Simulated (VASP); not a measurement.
CdSn2O3:

```
Cd Sn O
1.0
     3.25934   -3.79997    0.00000
     3.25934    3.79997    0.00000
     0.00000    0.00000    4.30486
Cd Sn O
1 2 3
Direct
  0.00000 0.00000 0.50000
  0.00000 0.50000 0.00000
  0.50000 0.00000 0.00000
  0.21049 0.21049 0.00000
  0.78951 0.78951 0.00000
  0.50000 0.50000 0.50000
```

The cell was generated, and may not be a known phase.

| Quantity | Value |
| --- | --- |
| Program | VASP 6.6.1 |
| Task | relaxation of cell and atoms |
| Functional | PBE |
| Potentials or basis | VASP PAW PBE potentials, release 64 (Cd_sv_GW, Sn_d, O) |
| Cutoff | 700 eV |
| k mesh | 4 × 4 × 4 |
| Occupations | gaussian, width 0.1 eV |
| Spin | no spin polarisation |

At the start: pressure 9.3 GPa; volume 17.77 Å³/atom.

Question: How do energy, volume and symmetry change on relaxing?

Answer: Over 31 steps the energy falls by 431.3 meV/atom and the volume is 20.20 Å³/atom (+13.6 %); space group Cmmm (No. 65, to 0.1 Å) before and after.

Step by step:
```csv
step,energy change (eV),largest force (eV/Å),pressure (GPa),volume (Å³)
1,0.0000,1.2155,9.27,106.63
2,-0.7916,0.0714,-7.21,122.09
3,-1.0332,0.3647,-3.25,116.20
4,-1.0333,0.3820,-3.09,116.01
5,-1.1706,0.1483,-1.57,111.06
6,-1.2255,0.1578,0.43,106.66
7,-1.2268,0.2217,0.86,105.87
8,-1.2708,0.1282,0.59,105.80
9,-1.3120,0.0090,0.48,105.42
10,-1.3135,0.0025,0.52,105.30
11,-1.3559,0.3260,0.19,106.70
12,-1.4253,1.2342,-0.14,110.55
13,-1.4257,1.4671,-0.11,111.66
14,-1.4311,1.4945,-0.14,111.88
15,-1.4465,1.5738,-0.19,112.53
16,-1.4742,1.7223,-0.26,113.80
17,-1.5099,1.9501,-0.34,116.19
18,-1.5898,1.9544,-0.63,117.10
19,-1.8301,1.9734,-1.36,119.65
20,-2.1718,1.7030,-3.28,123.95
21,-2.1996,1.6245,-3.84,124.88
22,-2.3697,1.2479,-2.57,122.31
23,-2.4889,0.2906,0.43,117.93
24,-2.4894,0.3614,0.21,118.19
25,-2.5147,0.3337,0.44,118.19
26,-2.5616,0.2320,1.11,118.16
27,-2.5370,0.0180,2.51,117.89
28,-2.5697,0.1579,1.62,118.10
29,-2.5866,0.0505,-0.03,121.26
30,-2.5866,0.0521,-0.01,121.21
31,-2.5875,0.0200,0.01,121.18
```

Final structure:
```
Cd Sn O
1.0
     4.60636   -4.00384    0.00000
     4.60636    4.00384    0.00000
     0.00000    0.00000    3.28531
Cd Sn O
1 2 3
Direct
  0.00000 0.00000 0.50000
  0.00000 0.50000 0.00000
  0.50000 0.00000 0.00000
  0.15605 0.15605 0.00000
  0.84395 0.84395 0.00000
  0.50000 0.50000 0.50000
```

Caveat: the k points lie up to 0.48 Å⁻¹ apart in the final cell, too coarse for converged energies and pressures of a metal; a cell axis changed by over 15 % at a fixed basis, so the end point is rough.

The PBE cell relaxation behind this (6 atoms in its input) took 35 min of wall time on one MPI rank of Intel Xeon 6975P-C (Granite Rapids). Command: `mpirun -np 1 vasp_std > vasp.out`. The host was shared with other jobs.
